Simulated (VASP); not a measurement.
# TiSi6Mo (P4/mmm) in VASP: notebook, part 2 of 2

VASP 6.6.1. Earlier steps stand in the parts before.

## Step 3: Single point, PBE

This run uses another cell than the first one, of 14.23 Å³/atom.

Contents of INCAR:

```
PREC = Accurate
ENCUT = 500
EDIFF = 1E-6
ISMEAR = 0
SIGMA = 0.2
LREAL = F
LASPH = T
NELM = 120
ALGO = Normal
ISIF = 2
LWAVE = F
LCHARG = F
GGA = PE
NBANDS = 35
GGA_COMPAT = F
```

Contents of KPOINTS:

```
regular mesh
0
Gamma
  4 4 2
```

Contents of POSCAR:

```
TiSi6Mo
1.0
    4.1562791867      0.0000000000      0.0000000000
    0.0000000000      4.1562791867      0.0000000000
    0.0000000000      0.0000000000      6.5893345562
Ti Si Mo
1 6 1
Direct
    0.0000000000      0.0000000000      0.5000000000
    0.5000000000      0.5000000000      0.0000000000
    0.5000000000      0.5000000000      0.5000000000
    0.5000000000      0.0000000000      0.2405147844
    0.5000000000      0.0000000000      0.7594852156
    0.0000000000      0.5000000000      0.2405147844
    0.0000000000      0.5000000000      0.7594852156
    0.0000000000      0.0000000000      0.0000000000
```

Potentials or basis: VASP PAW PBE potentials, release 64 (Ti_sv, Si, Mo_sv).

The run is started by

```sh
$ cat potpaw_PBE.64/Ti_sv/POTCAR potpaw_PBE.64/Si/POTCAR potpaw_PBE.64/Mo_sv/POTCAR > POTCAR
$ mpirun -np 1 vasp_std > vasp.out
```

OUTCAR:

```text
PREC = Accurate
   ENCUT = 500
   EDIFF = 1E-6
   ISMEAR = 0
   LREAL = F
   LASPH = T
   NELM = 120
   ISIF = 2
   GGA = PE

 ion  position               nearest neighbor table
   1  0.000  0.000  0.500-   4 2.69   5 2.69   6 2.69   7 2.69   6 2.69   7 2.69   4 2.69   5 2.69
                             3 2.94   3 2.94   3 2.94   3 2.94
   2  0.500  0.500  0.000-   4 2.61   5 2.61   6 2.61   7 2.61   4 2.61   5 2.61   6 2.61   7 2.61
                             8 2.94   8 2.94   8 2.94   8 2.94
   3  0.500  0.500  0.500-   4 2.69   5 2.69   6 2.69   7 2.69   4 2.69   5 2.69   6 2.69   7 2.69
                             1 2.94   1 2.94   1 2.94   1 2.94
   4  0.500  0.000  0.241-   2 2.61   8 2.61   2 2.61   8 2.61   3 2.69   3 2.69   1 2.69   1 2.69
                             6 2.94   6 2.94   6 2.94   6 2.94
   5  0.500  0.000  0.759-   2 2.61   8 2.61   2 2.61   8 2.61   3 2.69   3 2.69   1 2.69   1 2.69
                             7 2.94   7 2.94   7 2.94   7 2.94
   6  0.000  0.500  0.241-   2 2.61   8 2.61   8 2.61   2 2.61   1 2.69   3 2.69   1 2.69   3 2.69
                             4 2.94   4 2.94   4 2.94   4 2.94
   7  0.000  0.500  0.759-   2 2.61   8 2.61   8 2.61   2 2.61   1 2.69   3 2.69   1 2.69   3 2.69
                             5 2.94   5 2.94   5 2.94   5 2.94
   8  0.000  0.000  0.000-   4 2.61   5 2.61   6 2.61   7 2.61   6 2.61   7 2.61   4 2.61   5 2.61
                             2 2.94   2 2.94   2 2.94   2 2.94

  LATTYP: Found a simple tetragonal cell.
 ALAT       =     4.1562791867
 C/A-ratio  =     1.5853926698

  Lattice vectors:

 A1 = (   4.1562791867,   0.0000000000,   0.0000000000)
 A2 = (   0.0000000000,   4.1562791867,   0.0000000000)
 A3 = (   0.0000000000,   0.0000000000,   6.5893345562)

Analysis of symmetry for initial positions (statically):
=====================================================================
 Subroutine PRICEL returns:
 Original cell was already a primitive cell.

 Routine SETGRP: Setting up the symmetry group for a
 simple tetragonal supercell.

 Subroutine GETGRP returns: Found 16 space group operations
 (whereof 16 operations were pure point group operations)
 out of a pool of 16 trial point group operations.

The static configuration has the point symmetry D_4h.

Analysis of symmetry for dynamics (positions and initial velocities):
[... 140 lines left out ...]
   LRPA    =     F    only Hartree local field effects (RPA)
 non-spin polarized calculation
 Gauss-broadening in eV      SIGMA  =   0.20
  energy-cutoff  :      500.00
  volume of cell :      113.83
 maximum number of plane-waves:      2904
   NGX = 15   NGY = 15   NGZ = 25

 number of electron      49.9999998 magnetization

 Free energy of the ion-electron system (eV)
  ---------------------------------------------------
  ext. energy  EPLUGINS =         0.00000000
  ---------------------------------------------------
  free energy    TOTEN  =       -50.57716571 eV

  energy without entropy =      -50.45464053  energy(sigma->0) =      -50.51590312

 E-fermi :  11.0819     XC(G=0): -11.7399

 val. band max:       11.0736491237   @ k =   0.5000   0.0000   0.0000
 cond. band min:      11.1159189648   @ k =   0.0000   0.0000   0.5000
 fundamental gap:      0.0422698411
 Fermi energy:        11.0818504746

 k-point     1 :       0.0000    0.0000    0.0000
  band No.  band energies     occupation
      1     -49.7728      2.00000
      2     -46.0924      2.00000
      3     -23.9836      2.00000
      4     -23.9373      2.00000
      5     -23.9373      2.00000
      6     -22.4169      2.00000
[... 445 lines left out ...]
     34      15.4472      0.00000
     35      15.9934      0.00000

------------------------ aborting loop because EDIFF is reached ----------------------------------------

  FORCE on cell =-STRESS in cart. coord.  units (eV):
  Direction    XX          YY          ZZ          XY          YZ          ZX
  --------------------------------------------------------------------------------------
  -------------------------------------------------------------------------------------
  Total        0.1254752      0.1254752      0.0414537      0.0000000      0.0000000     -0.0000000
  in kB        1.7661083      1.7661083      0.5834756      0.0000000      0.0000000     -0.0000000
  external PRESSURE =       1.3718974 kB  Pullay stress =       0.0000000 kB

 VOLUME and BASIS-vectors are now :
 -----------------------------------------------------------------------------
  energy-cutoff  :      500.00
  volume of cell :      113.83
      direct lattice vectors                 reciprocal lattice vectors
     4.156279187  0.000000000  0.000000000     0.240599814  0.000000000  0.000000000
     0.000000000  4.156279187  0.000000000     0.000000000  0.240599814  0.000000000
     0.000000000  0.000000000  6.589334556     0.000000000  0.000000000  0.151760393

 POSITION                                       TOTAL-FORCE (eV/Angst)
 -----------------------------------------------------------------------------------
      0.00000      0.00000      3.29467         0.000000     -0.000000      0.000000
      2.07814      2.07814      0.00000         0.000000     -0.000000      0.000000
      2.07814      2.07814      3.29467         0.000000     -0.000000      0.000000
      2.07814      0.00000      1.58483         0.000000      0.000000      0.002495
      2.07814      0.00000      5.00450         0.000000      0.000000     -0.002495
      0.00000      2.07814      1.58483        -0.000000     -0.000000      0.002495
      0.00000      2.07814      5.00450         0.000000     -0.000000     -0.002495
      0.00000      0.00000      0.00000         0.000000     -0.000000      0.000000
 -----------------------------------------------------------------------------------
    total drift:                               -0.000000     -0.000000      0.000000

  FREE ENERGIE OF THE ION-ELECTRON SYSTEM (eV)
  ---------------------------------------------------
  free  energy   TOTEN  =       -50.5771657117 eV

  energy  without entropy=      -50.4546405296  energy(sigma->0) =      -50.51590312
```

stdout:

```text
POSCAR found type information on POSCAR TiSiMo
 POSCAR found :  3 types and       8 ions
 scaLAPACK will be used
 LDA part: xc-table for (Slater+PW92), standard interpolation
 POSCAR, INCAR and KPOINTS ok, starting setup
 FFT: planning ... GRIDC
 FFT: planning ... GRID_SOFT
 FFT: planning ... GRID
 WAVECAR not read
 entering main loop
```

Run time: 50 s. Hardware: 1 thread of AMD EPYC (Zen 3), shared host; peak memory 0.18 GiB.

What came out:

```
Free energy            : -50.5772 eV
Pressure               : 0.1 GPa
Band gap on the k mesh : zero (bands 25 and 26 overlap by 0.95 eV)
```

Forces in eV/Å, atoms in the order of the input:
```
Ti   0.000  0.000  0.000
Si   0.000  0.000  0.000
Si   0.000  0.000  0.000
Si   0.000  0.000  0.002
Si   0.000  0.000 -0.002
Si   0.000  0.000  0.002
Si   0.000  0.000 -0.002
Mo   0.000  0.000  0.000
```

Caveat: the k points lie up to 0.48 Å⁻¹ apart, too coarse for converged energies and pressures of a metal.

The gap in the log of VASP goes by the Fermi energy; the results here count the filled bands.